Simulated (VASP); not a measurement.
# CsH (P6_3mc) in VASP: relaxation of cell and atoms with PBE

Aim: the relaxation of cell and atoms of CsH with PBE.

Everything below comes from runs of VASP 6.6.1. Logs are shortened: lines on timing, memory, paths and dates and some standing lists are left out, and cuts for length are marked.

**1. The cell of the first run**

Symmetry: P6_3mc, No. 186, hexagonal system. The conventional cell has a = 4.284 Å, b = 4.284 Å, c = 6.995 Å, α = 90.00°, β = 90.00°, γ = 120.00°. Within 3.5 Å of Cs (site symmetry 3m) lie 4 H at 2.62 Å. H (site symmetry 3m) has 4 Cs at 2.62 Å within 3.5 Å.

**2. Relaxation of cell and atoms, PBE**

INCAR

```
PREC = Accurate
ENCUT = 600
EDIFF = 1E-7
ISMEAR = -1
SIGMA = 0.02
LREAL = F
LASPH = T
NELM = 100
ALGO = Normal
ISIF = 3
LWAVE = F
LCHARG = F
GGA = PE
IBRION = 2
NSW = 80
EDIFFG = -0.005
```

KPOINTS

```
regular mesh
0
Gamma
  6 6 4
```

POSCAR

```
CsH
1.0
    4.2835043629      0.0000000000      0.0000000000
   -2.1417521814      3.7096235955      0.0000000000
    0.0000000000      0.0000000000      6.9949626246
Cs H
2 2
Direct
    0.3333333333      0.6666666667      0.0000000000
    0.6666666667      0.3333333333      0.5000000000
    0.3333333333      0.6666666667      0.3750000000
    0.6666666667      0.3333333333      0.8750000000
```

Potentials or basis: VASP PAW PBE potentials, release 64 (Cs_sv, H).

Command:

```bash
> cat potpaw_PBE.64/Cs_sv/POTCAR potpaw_PBE.64/H/POTCAR > POTCAR
> mpirun -np 1 vasp_std > vasp.out
```

OUTCAR:

```text
PREC = Accurate
   ENCUT = 600
   EDIFF = 1E-7
   ISMEAR = -1
   LREAL = F
   LASPH = T
   NELM = 100
   ISIF = 3
   GGA = PE
   IBRION = 2
   NSW = 80
   EDIFFG = -0.005

 ion  position               nearest neighbor table
   1  0.333  0.667  0.000-
   2  0.667  0.333  0.500-
   3  0.333  0.667  0.375-
   4  0.667  0.333  0.875-

  LATTYP: Found a hexagonal cell.
 ALAT       =     4.2835043629
 C/A-ratio  =     1.6330000000

  Lattice vectors:

 A1 = (   4.2835043629,   0.0000000000,   0.0000000000)
 A2 = (  -2.1417521814,   3.7096235955,   0.0000000000)
 A3 = (   0.0000000000,   0.0000000000,   6.9949626246)

Analysis of symmetry for initial positions (statically):
=====================================================================
 Subroutine PRICEL returns:
 Original cell was already a primitive cell.

 Routine SETGRP: Setting up the symmetry group for a
 hexagonal supercell.

 Subroutine GETGRP returns: Found 12 space group operations
 (whereof  6 operations were pure point group operations)
 out of a pool of 24 trial point group operations.

The static configuration has the point symmetry C_3v.
 The point group associated with its full space group is C_6v.

Analysis of symmetry for dynamics (positions and initial velocities):
=====================================================================
 Subroutine PRICEL returns:
 Original cell was already a primitive cell.

 Routine SETGRP: Setting up the symmetry group for a
 hexagonal supercell.

 Subroutine GETGRP returns: Found 12 space group operations
 (whereof  6 operations were pure point group operations)
 out of a pool of 24 trial point group operations.

The dynamic configuration has the point symmetry C_3v.
 The point group associated with its full space group is C_6v.

 Subroutine INISYM returns: Found 12 space group operations
 (whereof  6 operations are pure point group operations),
 and found     1 'primitive' translations

----------------------------------------------------------------------------------------

                                     Primitive cell

  volume of cell :     111.1513

  direct lattice vectors                    reciprocal lattice vectors
     4.283504363  0.000000000  0.000000000     0.233453713  0.134784564  0.000000000
    -2.141752181  3.709623596  0.000000000     0.000000000  0.269569129  0.000000000
     0.000000000  0.000000000  6.994962625     0.000000000  0.000000000  0.142960020

  length of vectors
     4.283504363  4.283504363  6.994962625     0.269569129  0.269569129  0.142960020

  position of ions in fractional coordinates (direct lattice)
     0.333333333  0.666666667  0.000000000
     0.666666667  0.333333333  0.500000000
     0.333333333  0.666666667  0.375000000
     0.666666667  0.333333333  0.875000000

  ion indices of the primitive-cell ions
   primitive index   ion index
                 1           1
                 2           2
                 3           3
                 4           4

----------------------------------------------------------------------------------------

 KPOINTS: regular mesh

Automatic generation of k-mesh.
 Grid dimensions read from file:
 generate k-points for:    6    6    4

 Generating k-lattice:

  Cartesian coordinates                     Fractional coordinates (reciprocal lattice)
     0.038908952  0.022464094  0.000000000     0.166666667  0.000000000  0.000000000
     0.000000000  0.044928188  0.000000000     0.000000000  0.166666667  0.000000000
     0.000000000  0.000000000  0.035740005     0.000000000  0.000000000  0.250000000

  Length of vectors
     0.044928188  0.044928188  0.035740005

  Shift w.r.t. Gamma in fractional coordinates (k-lattice)
     0.000000000  0.000000000  0.000000000

 Subroutine IBZKPT returns following result:
 ===========================================

 Found     21 irreducible k-points:

 Following reciprocal coordinates:
            Coordinates               Weight
  0.000000  0.000000  0.000000      1.000000
  0.166667  0.000000  0.000000      6.000000
  0.333333 -0.000000  0.000000      6.000000
  0.500000  0.000000  0.000000      3.000000
  0.166667  0.166667  0.000000      6.000000
  0.333333  0.166667  0.000000     12.000000
[... 13 lines left out ...]
  0.333333  0.166667  0.500000     12.000000
  0.333333  0.333333  0.500000      2.000000
   k-points           NKPTS =     21   k-points in BZ     NKDIM =     21   number of bands    NBANDS=     14
   number of dos      NEDOS =    301   number of ions     NIONS =      4
   total plane-waves  NPLWV =  72576
   dimension x,y,z NGX =    36 NGY =   36 NGZ =   56
   dimension x,y,z NGXF=    72 NGYF=   72 NGZF=  112
   ions per type =               2   2
   NGX,Y,Z   is equivalent  to a cutoff of  13.97, 13.97, 13.31 a.u.
   NGXF,Y,Z  is equivalent  to a cutoff of  27.94, 27.94, 26.62 a.u.
 SYSTEM =  unknown system
   PREC   = accura    normal or accurate (medium, high low for compatibility)
   ISTART =      0    job   : 0-new  1-cont  2-samecut
   ICHARG =      2    charge: 1-file 2-atom 10-const
   ISPIN  =      1    spin polarized calculation?
   LNONCOLLINEAR =      F non collinear calculations
   LSORBIT =      F    spin-orbit coupling
   LASPH  =      T    aspherical Exc in radial PAW
   ENCUT  =  600.0 eV  44.10 Ry    6.64 a.u.   8.56  8.56 13.97*2*pi/ulx,y,z
   NELM   =    100;   NELMIN=  2; NELMDL= -5     # of ELM steps
   EDIFF  = 0.1E-06   stopping-criterion for ELM
   LREAL  =      F    real-space projection
   EDIFFG = -.5E-02   stopping-criterion for IOM
   NSW    =     80    number of steps for IOM
   IBRION =      2    ionic relax: 0-MD 1-quasi-New 2-CG
   NFREE  =      1    steps in history (QN), initial steepest desc. (CG)
   ISIF   =      3    stress and relaxation
   ISYM   =      2    0-nonsym 1-usesym 2-fastsym
   POTIM  = 0.5000    time-step for ionic-motion
   TEBEG  =    0.0;   TEEND  =   0.0 temperature during run
   PSTRESS=    0.0 pullay stress
   NELECT =      20.0000    total number of electrons
   NUPDOWN=      -1.0000    fix difference up-down
   EMIN   =  10.00;   EMAX   =-10.00  energy-range for DOS
   EFERMI =   0.00;   METHOD = LEGACY
   ISMEAR =    -1;   SIGMA  =   0.02  broadening in eV -4-tet -1-fermi 0-gaus
   EFERMI_NEDOS =   21; number of points for ismear=-14 and -15
   IALGO  =     38    algorithm
   IMIX   =      4    mixing-type and parameters
     AMIX     =   0.40;   BMIX     =  1.00
     AMIX_MAG =   1.60;   BMIX_MAG =  1.00
  volume/ion in A,a.u.               =      27.79       187.52
  Fermi-wavevector in a.u.,A,eV,Ry     =   0.924230  1.746541 11.622109  0.854201
  Thomas-Fermi vector in A             =   2.049953
   LORBIT       =      0    0 simple, 1 ext, 2 COOP (PROOUT), +10 PAW based schemes
   GGA     = PE    functional components
   LHFCALC =     F    Hartree Fock is set to
   AEXX    =    0.0000 exact exchange contribution
   IVDW    =     0    specifies the selected vdW correction
   LEPSILON=     F    determine dielectric tensor
   LRPA    =     F    only Hartree local field effects (RPA)
 conjugate gradient relaxation of ions
 non-spin polarized calculation
  energy-cutoff  :      600.00
  volume of cell :      111.15
 maximum number of plane-waves:      3748
 NGX is ok and might be reduce to    36
   NGX = 17   NGY = 17   NGZ = 27

--------------------------------------- Ionic step        1  -------------------------------------------

 number of electron      20.0000000 magnetization

 Free energy of the ion-electron system (eV)
  ---------------------------------------------------
  ext. energy  EPLUGINS =         0.00000000
  ---------------------------------------------------
  free energy    TOTEN  =        -8.09761183 eV

  energy without entropy =       -8.09761183  energy(sigma->0) =       -8.09761183

------------------------ aborting loop because EDIFF is reached ----------------------------------------

  FORCE on cell =-STRESS in cart. coord.  units (eV):
  Direction    XX          YY          ZZ          XY          YZ          ZX
  --------------------------------------------------------------------------------------
  -------------------------------------------------------------------------------------
  Total        4.1766656      4.1766656      3.9030513      0.0000000      0.0000000     -0.0000000
  in kB       60.2040674     60.2040674     56.2600851      0.0000000      0.0000000     -0.0000000
  external PRESSURE =      58.8894066 kB  Pullay stress =       0.0000000 kB
[... 95 lines left out ...]
  FREE ENERGIE OF THE ION-ELECTRON SYSTEM (eV)
  ---------------------------------------------------
  free  energy   TOTEN  =        -8.8807739704 eV

  energy  without entropy=       -8.8807739704  energy(sigma->0) =       -8.88077397

 E-fermi :   0.1996     XC(G=0):  -6.0170

 val. band max:       -0.2662717388   @ k =   0.3333   0.3333   0.5000
 cond. band min:       1.9058473157   @ k =   0.3333  -0.0000   0.0000
 fundamental gap:      2.1721190545
 Fermi energy:         0.1995935307

 k-point     1 :       0.0000    0.0000    0.0000
  band No.  band energies     occupation
      1     -21.9740      2.00000
      2     -21.8683      2.00000
      3      -9.0147      2.00000
      4      -9.0147      2.00000
      5      -8.8866      2.00000
      6      -8.6803      2.00000
      7      -8.6803      2.00000
      8      -8.4252      2.00000
      9      -2.0169      2.00000
     10      -1.6113      2.00000
     11       2.3843      0.00000
     12       3.3377      0.00000
     13       3.3377      0.00000
     14       4.5054      0.00000
[... 326 lines left out ...]
      1     -21.9154      2.00000
      2     -21.9154      2.00000
      3      -9.1872      2.00000
      4      -9.1872      2.00000
      5      -8.8750      2.00000
      6      -8.8750      2.00000
      7      -8.5407      2.00000
      8      -8.5407      2.00000
      9      -0.2663      2.00000
     10      -0.2663      2.00000
     11       2.7400      0.00000
     12       2.7400      0.00000
     13       2.7522      0.00000
     14       2.7522      0.00000

[... ionic steps 4 to 37 ...]

--------------------------------------- Ionic step       38  -------------------------------------------

 number of electron      20.0000007 magnetization

------------------------ aborting loop because EDIFF is reached ----------------------------------------
[... 71 lines left out ...]
--------------------------------------- Ionic step       40  -------------------------------------------

 number of electron      20.0000008 magnetization

 Free energy of the ion-electron system (eV)
  ---------------------------------------------------
  ext. energy  EPLUGINS =         0.00000000
  ---------------------------------------------------
  free energy    TOTEN  =        -8.99912903 eV

  energy without entropy =       -8.99912903  energy(sigma->0) =       -8.99912903

 E-fermi :  -0.2456     XC(G=0):  -6.3308

 val. band max:       -0.6769223338   @ k =   0.3333   0.3333   0.5000
 cond. band min:       2.2965905122   @ k =   0.3333  -0.0000   0.2500
 fundamental gap:      2.9735128460
 Fermi energy:        -0.2456035460

 k-point     1 :       0.0000    0.0000    0.0000
  band No.  band energies     occupation
      1     -21.9076      2.00000
      2     -21.8186      2.00000
      3      -9.0175      2.00000
      4      -8.7474      2.00000
      5      -8.7474      2.00000
      6      -8.5484      2.00000
      7      -8.5484      2.00000
      8      -8.3978      2.00000
      9      -1.9614      2.00000
     10      -1.4343      2.00000
     11       3.5454      0.00000
     12       3.8292      0.00000
     13       3.8292      0.00000
     14       4.6588      0.00000
[... 369 lines left out ...]
  FREE ENERGIE OF THE ION-ELECTRON SYSTEM (eV)
  ---------------------------------------------------
  free  energy   TOTEN  =        -8.9991290265 eV

  energy  without entropy=       -8.9991290265  energy(sigma->0) =       -8.99912903

 reached required accuracy - stopping structural energy minimisation
```

Run time: 10 min. Hardware: 1 thread of AMD EPYC 9R45 (Zen 5), shared host; peak memory 0.25 GiB.

What came out:

```
Free energy                            : -8.9991 eV
Relaxed volume                         : 39.43 Å³/atom
Relaxed cell                           : a = 5.327 Å, b = 5.327 Å, c = 6.419 Å, α = 90.00°, β = 90.00°, γ = 120.00°
Space group after relaxing (to 0.05 Å) : P6_3/mmc (No. 194)
Energy gained by relaxing              : 225.4 meV/atom
Ionic steps                            : 40
Pressure after relaxing                : 0.0 GPa
Band gap on the k mesh                 : 2.97 eV, indirect (least direct gap 3.09 eV)
```

Step by step:
```tsv
step	energy change (eV)	largest force (eV/Å)	pressure (GPa)	volume (Å³)
1	0.0000	0.0154	5.89	111.15
2	-0.4715	0.0262	3.10	128.40
3	-0.7832	0.0288	0.56	158.48
4	-0.8026	0.0276	0.10	168.02
5	-0.8035	0.0272	0.00	170.57
6	-0.8032	0.0270	-0.05	171.94
7	-0.8038	0.0277	-0.03	171.42
8	-0.8051	0.0306	0.03	169.88
9	-0.8056	0.0395	0.15	166.80
10	-0.8057	0.0363	0.11	167.82
11	-0.8063	0.0355	0.10	167.91
12	-0.8079	0.0334	0.09	168.17
13	-0.8107	0.0308	0.05	168.66
14	-0.8153	0.0307	-0.02	169.55
15	-0.8241	0.0468	-0.19	170.96
16	-0.8486	0.0979	-0.46	172.19
17	-0.1577	0.8589	1.64	167.53
18	-0.8124	0.1855	-0.33	172.19
19	-0.7777	0.1315	-0.16	171.07
20	-0.8042	0.2094	-0.32	172.18
21	-0.8036	0.2046	-0.31	171.85
22	-0.8048	0.2130	-0.32	172.08
23	-0.8053	0.2118	-0.33	172.11
24	-0.8064	0.2080	-0.33	172.19
25	-0.8084	0.2000	-0.35	172.34
26	-0.8105	0.1816	-0.36	172.61
27	-0.8124	0.1792	-0.36	172.44
28	-0.8180	0.1721	-0.36	171.92
29	-0.8288	0.1584	-0.35	170.90
30	-0.8479	0.1330	-0.32	168.84
31	-0.8771	0.0891	-0.24	164.73
32	-0.8978	0.0276	0.06	156.54
33	-0.8981	0.0323	0.03	157.36
34	-0.8986	0.0305	0.02	157.44
35	-0.8998	0.0250	0.01	157.68
36	-0.9011	0.0123	-0.02	158.15
37	-0.9013	0.0065	-0.03	158.35
38	-0.9015	0.0019	0.00	157.74
39	-0.9015	0.0001	0.01	157.47
40	-0.9015	0.0006	0.00	157.73
```

Final structure:
```yaml
crystal:
  lattice:
    - [5.32656, 0.00000, 0.00000]
    - [-2.66328, 4.61293, 0.00000]
    - [0.00000, 0.00000, 6.41942]
  atoms:
    - { symbol: Cs, position: [0.33333, 0.66667, 0.93740] }
    - { symbol: Cs, position: [0.66667, 0.33333, 0.43740] }
    - { symbol: H, position: [0.33333, 0.66667, 0.43760] }
    - { symbol: H, position: [0.66667, 0.33333, 0.93760] }
```

Levels at points of the mesh, in eV from the valence-band top:
```
           k point  band 6  band 7  band 8  band 9  band 10  band 11  band 12  band 13  band 14
(0.00, 0.00, 0.00)   -7.87   -7.87   -7.72   -1.28    -0.76     4.22     4.51     4.51     5.34
(0.50, 0.00, 0.00)   -8.06   -7.92   -7.85   -0.55    -0.42     3.05     3.93     4.59     5.08
(0.00, 0.00, 0.50)   -7.97   -7.97   -7.97   -0.60    -0.60     4.21     4.21     4.30     4.30
(0.50, 0.00, 0.50)   -8.01   -7.81   -7.81   -0.09    -0.09     3.01     3.01     4.86     4.86
```

Caveat: the volume moved by over 15 % at a fixed basis, so the end points are rough; spin-orbit coupling is left out, which moves the levels of the heavy elements.
